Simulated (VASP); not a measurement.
# YAl7N8 (Cm) in VASP: single point with r2SCAN

Aim: the single point of YAl7N8 with r2SCAN.

Everything below comes from runs of VASP 6.6.1. Logs are shortened: lines on timing, memory, paths and dates and some standing lists are left out, and cuts for length are marked.

## (1) The cell of the first run

The structure is monoclinic, space group Cm (No. 8). The conventional cell has a = 10.181 Å, b = 6.377 Å, c = 7.504 Å, α = 90.00°, β = 132.21°, γ = 90.00°. Y (site symmetry m) has 4 N at 2.03 to 2.30 Å within 2.7 Å. Within 2.4 Å of Al (site symmetry 1) lie 4 N at 1.83 to 2.11 Å. Within 2.4 Å of Al (site symmetry m) lie 4 N at 1.84 to 2.17 Å. Al (site symmetry 1) has 4 N at 1.87 to 2.08 Å within 2.5 Å. Within 2.5 Å of Al (site symmetry m) lie 4 N at 1.89 to 2.08 Å. Within 2.5 Å of Al (site symmetry m) lie 4 N at 1.87 to 2.11 Å. N (site symmetry m) has 3 Al at 1.87 Å and 1 Y at 2.30 Å within 2.5 Å. N (site symmetry m) has 4 Al at 1.91 to 2.17 Å within 2.5 Å.

## (2) Single point, r2SCAN (atoms moved along the polar distortion)

Contents of POSCAR:

```
YAl7N8
1.0
    3.1884122751     -0.0222375903      5.0904879119
    3.1884122751      0.0222375903     -5.0904879119
   -3.1884122751      5.5579975919     -0.0242276153
Y Al N
1 7 8
Direct
    0.1608387797      0.1795068506      0.3403456273
    0.1616311269      0.1815218069      0.8354972519
    0.6535419382      0.6749273974      0.3284693326
    0.6539754480      0.6738661281      0.8354972519
    0.0755377086      0.5896759709      0.1614923642
    0.5718163903      0.0859546526      0.1614923642
    0.0714979360      0.5998011225      0.6712990615
    0.5805267642      0.0875933522      0.6681201193
    0.3836540898      0.9512345376      0.3348886244
    0.8679160960      0.4637770006      0.3316930936
    0.3664586771      0.9717504891      0.8315789979
    0.8598285118      0.4651203238      0.8315789979
    0.2878984834      0.3945845270      0.1536851761
    0.2860728833      0.4068670029      0.6929398892
    0.7591006461      0.8657866897      0.1536851761
    0.7877045209      0.8800321482      0.6677366720
```

Contents of INCAR.step1:

```
SYSTEM = YAl7N8
  ALGO = Normal
  EDIFF = 1E-4
  ENCUT = 520
  GGA = PE
  ISMEAR = 0
  LASPH = .True.
  LCHARG = .False.
  LREAL = Auto
  LWAVE = .True.
  NBANDS = 50
  NELM = 100
  PREC = Accurate
  SIGMA = 0.01
```

Contents of INCAR.step2:

```
SYSTEM = YAl7N8
  ALGO = Normal
  EDIFF = 1E-7
  ENCUT = 520
  ISIF = 2
  ISMEAR = 0
  ISTART = 1
  LASPH = .True.
  LCHARG = .False.
  LMIXTAU = .True.
  LREAL = Auto
  LWAVE = .False.
  METAGGA = R2SCAN
  NBANDS = 50
  NELM = 100
  PREC = Accurate
  SIGMA = 0.01
```

Contents of KPOINTS:

```
k-points
0
Gamma
  6 6 6
  0 0 0
```

Potentials or basis: VASP PAW PBE potentials, release 64 (Y_sv, Al, N).

Command:

```
$ cat potpaw_PBE.64/Y_sv/POTCAR potpaw_PBE.64/Al/POTCAR potpaw_PBE.64/N/POTCAR > POTCAR
$ cp INCAR.step1 INCAR
$ mpirun -np 1 vasp_std > vasp.out
$ cp INCAR.step2 INCAR
$ mpirun -np 1 vasp_std > vasp.out
```

OUTCAR:

```text
SYSTEM = YAl7N8
   EDIFF = 1E-7
   ENCUT = 520
   ISIF = 2
   ISMEAR = 0
   ISTART = 1
   LASPH = .True.
   LREAL = Auto
   METAGGA = R2SCAN
   NELM = 100
   PREC = Accurate

 ion  position               nearest neighbor table
   1  0.161  0.180  0.340-  13 2.03  15 2.03  14 2.03   9 2.30  10 2.94   5 3.14   6 3.14   8 3.17
                             2 3.17   4 3.17   6 3.18   5 3.18   3 3.19   3 3.19   7 3.19   4 3.24
   2  0.162  0.182  0.835-  13 1.83  14 1.83  16 1.90  11 2.11   8 3.10   5 3.11   7 3.12   6 3.14
                             4 3.14   7 3.16   3 3.16   1 3.17   8 3.19   4 3.24   1 3.24   3 3.25
   3  0.654  0.675  0.328-  15 1.84  13 1.84  16 1.92  10 2.17   6 3.10   5 3.10   8 3.12   7 3.14
                             2 3.16   4 3.16   5 3.19   6 3.19   1 3.19   1 3.19   4 3.25   2 3.25
   4  0.654  0.674  0.835-  15 1.83  14 1.83  16 1.90  12 2.11   8 3.10   6 3.11   7 3.12   5 3.14
                             2 3.14   7 3.16   3 3.16   1 3.17   8 3.19   2 3.24   1 3.24   3 3.25
   5  0.076  0.590  0.161-   9 1.87  12 1.89  10 1.91  13 2.08   3 3.10   2 3.11   4 3.14   1 3.14
                             7 3.15   6 3.16   8 3.18   1 3.18   3 3.19   6 3.21   8 3.23   7 3.26
   6  0.572  0.086  0.161-   9 1.87  11 1.89  10 1.91  15 2.08   3 3.10   4 3.11   2 3.14   1 3.14
                             7 3.15   5 3.16   8 3.18   1 3.18   3 3.19   5 3.21   8 3.23   7 3.26
   7  0.071  0.600  0.671-  12 1.89  11 1.89  10 1.92  14 2.08   4 3.12   2 3.12   3 3.14   5 3.15
                             6 3.15   2 3.16   4 3.16   8 3.19   8 3.19   1 3.19   6 3.26   5 3.26
   8  0.581  0.088  0.668-   9 1.87  11 1.89  12 1.89  16 2.11   4 3.10   2 3.10   3 3.12   1 3.17
                             5 3.18   6 3.18   7 3.19   7 3.19   2 3.19   4 3.19   6 3.23   5 3.23
   9  0.384  0.951  0.335-   6 1.87   5 1.87   8 1.87   1 2.30
  10  0.868  0.464  0.332-   5 1.91   6 1.91   7 1.92   3 2.17   1 2.94
  11  0.366  0.972  0.832-   8 1.89   7 1.89   6 1.89   2 2.11
  12  0.860  0.465  0.832-   8 1.89   7 1.89   5 1.89   4 2.11
  13  0.288  0.395  0.154-   2 1.83   3 1.84   1 2.03   5 2.08
  14  0.286  0.407  0.693-   2 1.83   4 1.83   1 2.03   7 2.08
  15  0.759  0.866  0.154-   4 1.83   3 1.84   1 2.03   6 2.08
  16  0.788  0.880  0.668-   4 1.90   2 1.90   3 1.92   8 2.11

  LATTYP: Found a base centered monoclinic cell.
 ALAT       =    10.1810729673
 B/A-ratio  =     0.6263411107
 C/A-ratio  =     0.7370645227
 COS(beta)  =    -0.6719025970

  Lattice vectors:

 A1 = (   3.1884122751,   0.0222375903,  -5.0904879119)
 A2 = (  -3.1884122751,   0.0222375903,  -5.0904879119)
 A3 = (   0.0000000000,   5.5357600016,   5.0662602966)

Analysis of symmetry for initial positions (statically):
=====================================================================
 Subroutine PRICEL returns:
 Original cell was already a primitive cell.

 Routine SETGRP: Setting up the symmetry group for a
 base centered monoclinic supercell.

[... 160 lines left out ...]
   EFERMI =   0.00;   METHOD = LEGACY
   ISMEAR =     0;   SIGMA  =   0.01  broadening in eV -4-tet -1-fermi 0-gaus
   EFERMI_NEDOS =   21; number of points for ismear=-14 and -15
   IALGO  =     38    algorithm
   IMIX   =      4    mixing-type and parameters
     AMIX     =   0.40;   BMIX     =  1.00
     AMIX_MAG =   1.60;   BMIX_MAG =  1.00
  volume/ion in A,a.u.               =      11.28        76.09
  Fermi-wavevector in a.u.,A,eV,Ry     =   1.205298  2.277682 19.765764  1.452743
  Thomas-Fermi vector in A             =   2.340998
   LORBIT       =      0    0 simple, 1 ext, 2 COOP (PROOUT), +10 PAW based schemes
   METAGGA = R2SCAN    functional components
   LHFCALC =     F    Hartree Fock is set to
   AEXX    =    0.0000 exact exchange contribution
   IVDW    =     0    specifies the selected vdW correction
   LEPSILON=     F    determine dielectric tensor
   LRPA    =     F    only Hartree local field effects (RPA)
 non-spin polarized calculation
 Gauss-broadening in eV      SIGMA  =   0.01
  energy-cutoff  :      520.00
  volume of cell :      180.42
 maximum number of plane-waves:      4887
 NGX is ok and might be reduce to    48

 number of electron      72.0000001 magnetization

 Free energy of the ion-electron system (eV)
  ---------------------------------------------------
  ext. energy  EPLUGINS =         0.00000000
  ---------------------------------------------------
  free energy    TOTEN  =      -164.22790629 eV

  energy without entropy =     -164.22790629  energy(sigma->0) =     -164.22790629

 E-fermi :   5.6105     XC(G=0): -11.3121

 val. band max:        5.5614457863   @ k =  -0.0000   0.5000   0.0000
 cond. band min:       9.2231877091   @ k =   0.0000   0.0000   0.0000
 fundamental gap:      3.6617419227
 Fermi energy:         5.6105450678

 k-point     1 :       0.0000    0.0000    0.0000
  band No.  band energies     occupation
      1     -34.7135      2.00000
      2     -14.9934      2.00000
      3     -14.9877      2.00000
      4     -14.5773      2.00000
      5     -10.2873      2.00000
      6      -8.6198      2.00000
[... 1213 lines left out ...]
     47      13.8873      0.00000
     48      14.0822      0.00000

 [... further k-points ...]

 [bands above 48 left out]

------------------------ aborting loop because EDIFF is reached ----------------------------------------

  FORCE on cell =-STRESS in cart. coord.  units (eV):
  Direction    XX          YY          ZZ          XY          YZ          ZX
  --------------------------------------------------------------------------------------
  -------------------------------------------------------------------------------------
  Total        9.0688678      8.6387384    -10.1539643      0.0000000      0.4027619     -0.0000000
  in kB       80.5359322     76.7161750    -90.1721137      0.0000000      3.5767204     -0.0000000
  external PRESSURE =      22.3599978 kB  Pullay stress =       0.0000000 kB

 VOLUME and BASIS-vectors are now :
 -----------------------------------------------------------------------------
  energy-cutoff  :      520.00
  volume of cell :      180.42
      direct lattice vectors                 reciprocal lattice vectors
     3.188412275 -0.022237590  5.090487912     0.156817863  0.090390334  0.098617278
     3.188412275  0.022237590 -5.090487912     0.156817863  0.089534004 -0.097831286
    -3.188412275  5.557997592 -0.024227615     0.000000000  0.179924339  0.000785992

 POSITION                                       TOTAL-FORCE (eV/Angst)
 -----------------------------------------------------------------------------------
      0.00000      1.89206     -0.10328        -0.000000      0.047298      1.698174
     -1.56980      4.64413     -0.12150         0.034369      0.043145      1.169175
      3.18841      1.82611     -0.11682        -0.000000     -0.030718      0.623932
      1.56980      4.64413     -0.12150        -0.034369      0.043145      1.169175
      1.60607      0.90901     -2.62113        -0.046345     -0.076955      1.434602
      1.58234      0.88677      2.46936         0.046345     -0.076955      1.434602
[... 8 lines left out ...]
      4.69080      0.85655     -0.54681        -1.911963     -1.119309     -1.750581
      3.18841      3.71333     -0.48617        -0.000000     -0.088764     -1.066164
 -----------------------------------------------------------------------------------
    total drift:                               -0.000007      0.004923      0.017186

  FREE ENERGIE OF THE ION-ELECTRON SYSTEM (eV)
  ---------------------------------------------------
  free  energy   TOTEN  =      -164.2279062937 eV

  energy  without entropy=     -164.2279062937  energy(sigma->0) =     -164.22790629
```

OUTCAR.step1:

```text
SYSTEM = YAl7N8
   EDIFF = 1E-4
   ENCUT = 520
   GGA = PE
   ISMEAR = 0
[... 1506 lines left out ...]
      1.60607      0.90901     -2.62113        -0.071792     -0.075920      1.322050
      1.58234      0.88677      2.46936         0.071792     -0.075920      1.322050
[... 8 lines left out ...]
      4.69080      0.85655     -0.54681        -1.717964     -0.997697     -1.653911
      3.18841      3.71333     -0.48617        -0.000000     -0.095627     -0.995014
 -----------------------------------------------------------------------------------
    total drift:                               -0.000008      0.003875     -0.002789

  FREE ENERGIE OF THE ION-ELECTRON SYSTEM (eV)
  ---------------------------------------------------
  free  energy   TOTEN  =      -118.9796611737 eV

  energy  without entropy=     -118.9796611737  energy(sigma->0) =     -118.97966117
```

Wall time 38 min (1 thread of Intel Xeon 6975P-C (Granite Rapids), shared host); peak memory 0.61 GiB.

Results:

| Item | Value |
| --- | --- |
| Free energy | -164.2279 eV |
| Pressure | 2.2 GPa |
| Largest force | 2.926 eV/Å |
| Band gap on the k mesh | 3.66 eV (least direct gap 3.70 eV) |

Forces in eV/Å, atoms in the order of the input:
```
Y    0.000  0.047  1.698
Al   0.034  0.043  1.169
Al   0.000 -0.031  0.624
Al  -0.034  0.043  1.169
Al  -0.046 -0.077  1.435
Al   0.046 -0.077  1.435
Al   0.000  0.033  1.325
Al   0.000  0.077  1.356
N    0.000  0.027 -0.524
N    0.000  0.063 -0.680
N   -0.044  0.014 -1.228
N    0.044  0.014 -1.228
N    1.912 -1.119 -1.751
N    0.000  2.150 -1.984
N   -1.912 -1.119 -1.751
N    0.000 -0.089 -1.066
```

Stress tensor (GPa, compression positive):
```
 8.05  0.00  0.00
 0.00  7.67  0.36
 0.00  0.36 -9.02
```

Caveat: the cell differs from its parent crystal (atoms moved along the polar distortion); the stress differs along the axes, from -9 to 8 GPa; the PAW data sets were made with another functional, which shifts forces and pressure a little.
